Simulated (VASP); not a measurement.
# Sn2O3 (Pn-3m) in VASP: further runs

The runs below take Sn2O3 through single point, with PBE.

Program: VASP 6.6.1. These are calculated values, not measurements. Logs are shortened: lines on timing, memory, paths and dates and some standing lists are left out, and cuts for length are marked.

### 1 The cell of the first run

It takes space group Pn-3m (No. 224, cubic). The conventional cell has a = 5.254 Å, b = 5.254 Å, c = 5.254 Å, α = 90.00°, β = 90.00°, γ = 90.00°. Within 3.0 Å of Sn (site symmetry -3m) lie 6 O at 2.27 Å. Within 3.0 Å of O (site symmetry -42m) lie 4 Sn at 2.27 Å and 4 O at 2.63 Å.

### 2 Single point, PBE

File INCAR:

```
SYSTEM = Sn2O3
PREC     = Accurate       ! precision mode
ENCUT    = 520            ! plane-wave cutoff, eV
EDIFF    = 1E-7           ! SCF threshold, eV
ISMEAR   = -1             ! smearing method
SIGMA    = 0.06122561905347299 ! smearing width, eV
LREAL    = .FALSE.        ! projectors in reciprocal space
LASPH    = .TRUE.         ! aspherical terms in the spheres
NELM     = 100            ! most SCF steps
ALGO     = Normal         ! electronic algorithm
ISIF     = 2              ! what is computed and relaxed
LWAVE    = .FALSE.        ! write WAVECAR
LCHARG   = .FALSE.        ! write CHGCAR
GGA      = PE             ! functional
NBANDS   = 57             ! bands
```

File KPOINTS:

```
Automatic mesh
0
G
  7 7 7
  0 0 0
```

File POSCAR:

```
Sn2O3
1.0
    5.2535526126      0.0000000000      0.0000000000
    0.0000000000      5.2535526126      0.0000000000
    0.0000000000      0.0000000000      5.2535526126
Sn O
4 6
Direct
    0.2500000000      0.2500000000      0.2500000000
    0.7500000000      0.7500000000      0.2500000000
    0.7500000000      0.2500000000      0.7500000000
    0.2500000000      0.7500000000      0.7500000000
    0.5000000000      0.0000000000      0.0000000000
    0.0000000000      0.5000000000      0.0000000000
    0.0000000000      0.0000000000      0.5000000000
    0.5000000000      0.5000000000      0.0000000000
    0.5000000000      0.0000000000      0.5000000000
    0.0000000000      0.5000000000      0.5000000000
```

Potentials or basis: VASP PAW PBE potentials, release 64 (Sn_d, O).

Started as:

```sh
$ cat potpaw_PBE.64/Sn_d/POTCAR potpaw_PBE.64/O/POTCAR > POTCAR
$ mpirun -np 1 vasp_std > vasp.out
```

OUTCAR:

```text
SYSTEM = Sn2O3
   PREC = Accurate
   ENCUT = 520
   EDIFF = 1E-7
   ISMEAR = -1
   LREAL = .FALSE.
   LASPH = .TRUE.
   NELM = 100
   ISIF = 2
   GGA = PE

 ion  position               nearest neighbor table
   1  0.250  0.250  0.250-   5 2.27   6 2.27   7 2.27   8 2.27   9 2.27  10 2.27   2 3.71   3 3.71
                             4 3.71   3 3.71   4 3.71   2 3.71   4 3.71   4 3.71   2 3.71   3 3.71
   2  0.750  0.750  0.250-   5 2.27   6 2.27   7 2.27   8 2.27   9 2.27  10 2.27   1 3.71   3 3.71
                             4 3.71   3 3.71   4 3.71   1 3.71   3 3.71   3 3.71   1 3.71   4 3.71
   3  0.750  0.250  0.750-   5 2.27   6 2.27   7 2.27   8 2.27   9 2.27  10 2.27   1 3.71   2 3.71
                             4 3.71   1 3.71   2 3.71   2 3.71   4 3.71   2 3.71   1 3.71   4 3.71
   4  0.250  0.750  0.750-   5 2.27   6 2.27   7 2.27   8 2.27   9 2.27  10 2.27   1 3.71   2 3.71
                             3 3.71   1 3.71   2 3.71   1 3.71   3 3.71   1 3.71   2 3.71   3 3.71
   5  0.500  0.000  0.000-   1 2.27   2 2.27   3 2.27   4 2.27
   6  0.000  0.500  0.000-   1 2.27   2 2.27   3 2.27   4 2.27
   7  0.000  0.000  0.500-   1 2.27   2 2.27   3 2.27   4 2.27
   8  0.500  0.500  0.000-   1 2.27   2 2.27   3 2.27   4 2.27
   9  0.500  0.000  0.500-   1 2.27   2 2.27   3 2.27   4 2.27
  10  0.000  0.500  0.500-   1 2.27   2 2.27   3 2.27   4 2.27

  LATTYP: Found a simple cubic cell.
 ALAT       =     5.2535526126

  Lattice vectors:

 A1 = (   5.2535526126,   0.0000000000,   0.0000000000)
 A2 = (   0.0000000000,   5.2535526126,   0.0000000000)
 A3 = (   0.0000000000,   0.0000000000,   5.2535526126)

Analysis of symmetry for initial positions (statically):
=====================================================================
 Subroutine PRICEL returns:
 Original cell was already a primitive cell.

 Routine SETGRP: Setting up the symmetry group for a
 simple cubic supercell.

 Subroutine GETGRP returns: Found 48 space group operations
 (whereof 24 operations were pure point group operations)
 out of a pool of 48 trial point group operations.

The static configuration has the point symmetry T_d .
 The point group associated with its full space group is O_h .

Analysis of symmetry for dynamics (positions and initial velocities):
=====================================================================
 Subroutine PRICEL returns:
 Original cell was already a primitive cell.

 Routine SETGRP: Setting up the symmetry group for a
 simple cubic supercell.

 Subroutine GETGRP returns: Found 48 space group operations
 (whereof 24 operations were pure point group operations)
 out of a pool of 48 trial point group operations.

The dynamic configuration has the point symmetry T_d .
 The point group associated with its full space group is O_h .

 Subroutine INISYM returns: Found 48 space group operations
 (whereof 24 operations are pure point group operations),
 and found     1 'primitive' translations

----------------------------------------------------------------------------------------

                                     Primitive cell

  volume of cell :     144.9971

  direct lattice vectors                    reciprocal lattice vectors
     5.253552613  0.000000000  0.000000000     0.190347385  0.000000000  0.000000000
     0.000000000  5.253552613  0.000000000     0.000000000  0.190347385  0.000000000
     0.000000000  0.000000000  5.253552613     0.000000000  0.000000000  0.190347385

  length of vectors
     5.253552613  5.253552613  5.253552613     0.190347385  0.190347385  0.190347385

  position of ions in fractional coordinates (direct lattice)
     0.250000000  0.250000000  0.250000000
     0.750000000  0.750000000  0.250000000
     0.750000000  0.250000000  0.750000000
     0.250000000  0.750000000  0.750000000
     0.500000000  0.000000000  0.000000000
     0.000000000  0.500000000  0.000000000
     0.000000000  0.000000000  0.500000000
     0.500000000  0.500000000  0.000000000
     0.500000000  0.000000000  0.500000000
     0.000000000  0.500000000  0.500000000

  ion indices of the primitive-cell ions
   primitive index   ion index
                 1           1
                 2           2
                 3           3
                 4           4
                 5           5
                 6           6
                 7           7
                 8           8
                 9           9
                10          10

----------------------------------------------------------------------------------------

 KPOINTS: Automatic mesh

Automatic generation of k-mesh.
 Grid dimensions read from file:
 generate k-points for:    7    7    7

 Generating k-lattice:

  Cartesian coordinates                     Fractional coordinates (reciprocal lattice)
     0.027192484  0.000000000  0.000000000     0.142857143  0.000000000  0.000000000
     0.000000000  0.027192484  0.000000000     0.000000000  0.142857143  0.000000000
     0.000000000  0.000000000  0.027192484     0.000000000  0.000000000  0.142857143

  Length of vectors
     0.027192484  0.027192484  0.027192484

  Shift w.r.t. Gamma in fractional coordinates (k-lattice)
     0.000000000  0.000000000  0.000000000

 Subroutine IBZKPT returns following result:
 ===========================================

 Found     20 irreducible k-points:

 Following reciprocal coordinates:
            Coordinates               Weight
  0.000000  0.000000  0.000000      1.000000
  0.142857  0.000000  0.000000      6.000000
  0.285714  0.000000  0.000000      6.000000
  0.428571  0.000000  0.000000      6.000000
  0.142857  0.142857  0.000000     12.000000
  0.285714  0.142857  0.000000     24.000000
[... 12 lines left out ...]
  0.428571  0.428571  0.285714     24.000000
  0.428571  0.428571  0.428571      8.000000
   k-points           NKPTS =     20   k-points in BZ     NKDIM =     20   number of bands    NBANDS=     57
   number of dos      NEDOS =    301   number of ions     NIONS =     10
   total plane-waves  NPLWV =  64000
   dimension x,y,z NGX =    40 NGY =   40 NGZ =   40
   dimension x,y,z NGXF=    80 NGYF=   80 NGZF=   80
   ions per type =               4   6
   NGX,Y,Z   is equivalent  to a cutoff of  12.66, 12.66, 12.66 a.u.
   NGXF,Y,Z  is equivalent  to a cutoff of  25.32, 25.32, 25.32 a.u.
 SYSTEM =  Sn2O3
   PREC   = accura    normal or accurate (medium, high low for compatibility)
   ISTART =      0    job   : 0-new  1-cont  2-samecut
   ICHARG =      2    charge: 1-file 2-atom 10-const
   ISPIN  =      1    spin polarized calculation?
   LNONCOLLINEAR =      F non collinear calculations
   LSORBIT =      F    spin-orbit coupling
   LASPH  =      T    aspherical Exc in radial PAW
   ENCUT  =  520.0 eV  38.22 Ry    6.18 a.u.   9.77  9.77  9.77*2*pi/ulx,y,z
   NELM   =    100;   NELMIN=  2; NELMDL= -5     # of ELM steps
   EDIFF  = 0.1E-06   stopping-criterion for ELM
   LREAL  =      F    real-space projection
   EDIFFG = 0.1E-05   stopping-criterion for IOM
   NSW    =      0    number of steps for IOM
   IBRION =     -1    ionic relax: 0-MD 1-quasi-New 2-CG
   NFREE  =      0    steps in history (QN), initial steepest desc. (CG)
   ISIF   =      2    stress and relaxation
   ISYM   =      2    0-nonsym 1-usesym 2-fastsym
   POTIM  = 0.5000    time-step for ionic-motion
   TEBEG  =    0.0;   TEEND  =   0.0 temperature during run
   PSTRESS=    0.0 pullay stress
   NELECT =      92.0000    total number of electrons
   NUPDOWN=      -1.0000    fix difference up-down
   EMIN   =  10.00;   EMAX   =-10.00  energy-range for DOS
   EFERMI =   0.00;   METHOD = LEGACY
   ISMEAR =    -1;   SIGMA  =   0.06  broadening in eV -4-tet -1-fermi 0-gaus
   EFERMI_NEDOS =   21; number of points for ismear=-14 and -15
   IALGO  =     38    algorithm
   IMIX   =      4    mixing-type and parameters
     AMIX     =   0.40;   BMIX     =  1.00
     AMIX_MAG =   1.60;   BMIX_MAG =  1.00
  volume/ion in A,a.u.               =      14.50        97.85
  Fermi-wavevector in a.u.,A,eV,Ry     =   1.406752  2.658377 26.925284  1.978953
  Thomas-Fermi vector in A             =   2.529081
   LORBIT       =      0    0 simple, 1 ext, 2 COOP (PROOUT), +10 PAW based schemes
   GGA     = PE    functional components
   LHFCALC =     F    Hartree Fock is set to
   AEXX    =    0.0000 exact exchange contribution
   IVDW    =     0    specifies the selected vdW correction
   LEPSILON=     F    determine dielectric tensor
   LRPA    =     F    only Hartree local field effects (RPA)
 non-spin polarized calculation
  energy-cutoff  :      520.00
  volume of cell :      145.00
 maximum number of plane-waves:      3920
 NGX is ok and might be reduce to    40

 number of electron      91.9999962 magnetization

 Free energy of the ion-electron system (eV)
  ---------------------------------------------------
  ext. energy  EPLUGINS =         0.00000000
  ---------------------------------------------------
  free energy    TOTEN  =       -54.91303912 eV

  energy without entropy =      -54.87266064  energy(sigma->0) =      -54.89284988

 E-fermi :   7.9131     XC(G=0): -10.7650

 val. band max:        7.8292754974   @ k =   0.2857   0.2857   0.2857
 cond. band min:       7.9143646345   @ k =   0.4286   0.4286   0.2857
 fundamental gap:      0.0850891371
 Fermi energy:         7.9130526286

 k-point     1 :       0.0000    0.0000    0.0000
  band No.  band energies     occupation
      1     -14.8281      2.00000
      2     -14.8281      2.00000
      3     -14.6449      2.00000
      4     -14.4422      2.00000
      5     -14.4422      2.00000
      6     -14.4422      2.00000
[... 49 lines left out ...]
     56      13.6139      0.00000
     57      13.6357      0.00000

 k-point     2 :       0.1429    0.0000    0.0000
  band No.  band energies     occupation
      1     -14.8088      2.00000
      2     -14.8086      2.00000
      3     -14.6322      2.00000
      4     -14.4550      2.00000
      5     -14.4383      2.00000
      6     -14.4383      2.00000
[... 49 lines left out ...]
     56      13.7090      0.00000
     57      13.7095      0.00000

 k-point     3 :       0.2857    0.0000    0.0000
  band No.  band energies     occupation
      1     -14.7529      2.00000
      2     -14.7523      2.00000
      3     -14.5969      2.00000
      4     -14.4983      2.00000
      5     -14.4429      2.00000
      6     -14.4371      2.00000
[... 954 lines left out ...]
      1     -14.7148      2.00000
      2     -14.7121      2.00000
      3     -14.7044      2.00000
      4     -14.4640      2.00000
      5     -14.4500      2.00000
      6     -14.4486      2.00000
[... 49 lines left out ...]
     56      14.9914      0.00000
     57      15.1261      0.00000

 k-point    20 :       0.4286    0.4286    0.4286
  band No.  band energies     occupation
      1     -14.7437      2.00000
      2     -14.7437      2.00000
      3     -14.7400      2.00000
      4     -14.4419      2.00000
      5     -14.4419      2.00000
      6     -14.4382      2.00000
[... 49 lines left out ...]
     56      15.2742      0.00000
     57      15.2990      0.00000

------------------------ aborting loop because EDIFF is reached ----------------------------------------

  FORCE on cell =-STRESS in cart. coord.  units (eV):
  Direction    XX          YY          ZZ          XY          YZ          ZX
  --------------------------------------------------------------------------------------
  -------------------------------------------------------------------------------------
  Total        0.2460863      0.2460863      0.2460863     -0.0000000     -0.0000000      0.0000000
  in kB        2.7191849      2.7191849      2.7191849     -0.0000000     -0.0000000      0.0000000
  external PRESSURE =       2.7191849 kB  Pullay stress =       0.0000000 kB

 VOLUME and BASIS-vectors are now :
 -----------------------------------------------------------------------------
  energy-cutoff  :      520.00
  volume of cell :      145.00
      direct lattice vectors                 reciprocal lattice vectors
     5.253552613  0.000000000  0.000000000     0.190347385  0.000000000  0.000000000
     0.000000000  5.253552613  0.000000000     0.000000000  0.190347385  0.000000000
     0.000000000  0.000000000  5.253552613     0.000000000  0.000000000  0.190347385

 POSITION                                       TOTAL-FORCE (eV/Angst)
 -----------------------------------------------------------------------------------
      1.31339      1.31339      1.31339        -0.000000      0.000000     -0.000000
      3.94016      3.94016      1.31339        -0.000000      0.000000      0.000000
      3.94016      1.31339      3.94016        -0.000000     -0.000000      0.000000
      1.31339      3.94016      3.94016        -0.000000      0.000000     -0.000000
      2.62678      0.00000      0.00000         0.000000     -0.000000      0.000000
      0.00000      2.62678      0.00000         0.000000     -0.000000      0.000000
      0.00000      0.00000      2.62678         0.000000     -0.000000     -0.000000
      2.62678      2.62678      0.00000         0.000000     -0.000000     -0.000000
      2.62678      0.00000      2.62678         0.000000     -0.000000     -0.000000
      0.00000      2.62678      2.62678         0.000000     -0.000000     -0.000000
 -----------------------------------------------------------------------------------
    total drift:                               -0.000000      0.000000     -0.000000

  FREE ENERGIE OF THE ION-ELECTRON SYSTEM (eV)
  ---------------------------------------------------
  free  energy   TOTEN  =       -54.9130391189 eV

  energy  without entropy=      -54.8726606403  energy(sigma->0) =      -54.89284988
```

Run time: 1.9 min. Hardware: 1 thread of Intel Xeon Platinum 8559C (Emerald Rapids), shared host; peak memory 0.29 GiB.

What came out:

| Quantity | Value |
| --- | --- |
| Free energy | -54.9130 eV |
| Pressure | 0.3 GPa |
| Band gap on the k mesh | zero (bands 46 and 47 overlap by 0.04 eV) |

Caveat: semilocal functionals underestimate gaps, and a narrow one can read as zero; spin-orbit coupling is left out, which moves the levels of the heavy elements.

### 3 Single point, PBE

This run uses another cell than the first one, of 14.79 Å³/atom.

File INCAR:

```
SYSTEM = Sn2O3
PREC     = Accurate       ! precision mode
ENCUT    = 520            ! plane-wave cutoff, eV
EDIFF    = 1E-7           ! SCF threshold, eV
ISMEAR   = -1             ! smearing method
SIGMA    = 0.06122561905347299 ! smearing width, eV
LREAL    = .False.        ! projectors in reciprocal space
LASPH    = .True.         ! aspherical terms in the spheres
NELM     = 100            ! most SCF steps
ALGO     = Normal         ! electronic algorithm
ISIF     = 2              ! what is computed and relaxed
LWAVE    = .False.        ! write WAVECAR
LCHARG   = .False.        ! write CHGCAR
GGA      = PE             ! functional
NBANDS   = 57             ! bands
```

File KPOINTS:

```
Automatic mesh
0
Gamma
  7 7 7
  0 0 0
```

POSCAR: that of step 2 with these lines changed.

```diff
@@ -2,5 +2,5 @@
 1.0
-    5.2535526126      0.0000000000      0.0000000000
-    0.0000000000      5.2535526126      0.0000000000
-    0.0000000000      0.0000000000      5.2535526126
+    5.2883453657      0.0000000000      0.0000000000
+    0.0000000000      5.2883453657      0.0000000000
+    0.0000000000      0.0000000000      5.2883453657
 Sn O
```

Potentials or basis: VASP PAW PBE potentials, release 64 (Sn_d, O).

Started as:

```sh
$ cat potpaw_PBE.64/Sn_d/POTCAR potpaw_PBE.64/O/POTCAR > POTCAR
$ mpirun -np 1 vasp_std > vasp.out
```

Run time: 2 min. Hardware: 1 thread of Intel Xeon Platinum 8559C (Emerald Rapids), shared host; peak memory 0.29 GiB.

The run converged. Its results:

```
Free energy            : -54.9022 eV
Pressure               : -1.8 GPa
Band gap on the k mesh : zero (bands 46 and 47 overlap by 0.05 eV)
```

Levels at points of the mesh, in eV from the Fermi level:
```tsv
k point	band 44	band 45	band 46	band 47	band 48	band 49
(0.00, 0.00, 0.00)	-2.14	-2.14	-2.02	0.35	0.35	0.35
```

Caveat: semilocal functionals underestimate gaps, and a narrow one can read as zero; spin-orbit coupling is left out, which moves the levels of the heavy elements.

The gap in the log of VASP goes by the Fermi energy; the results here count the filled bands.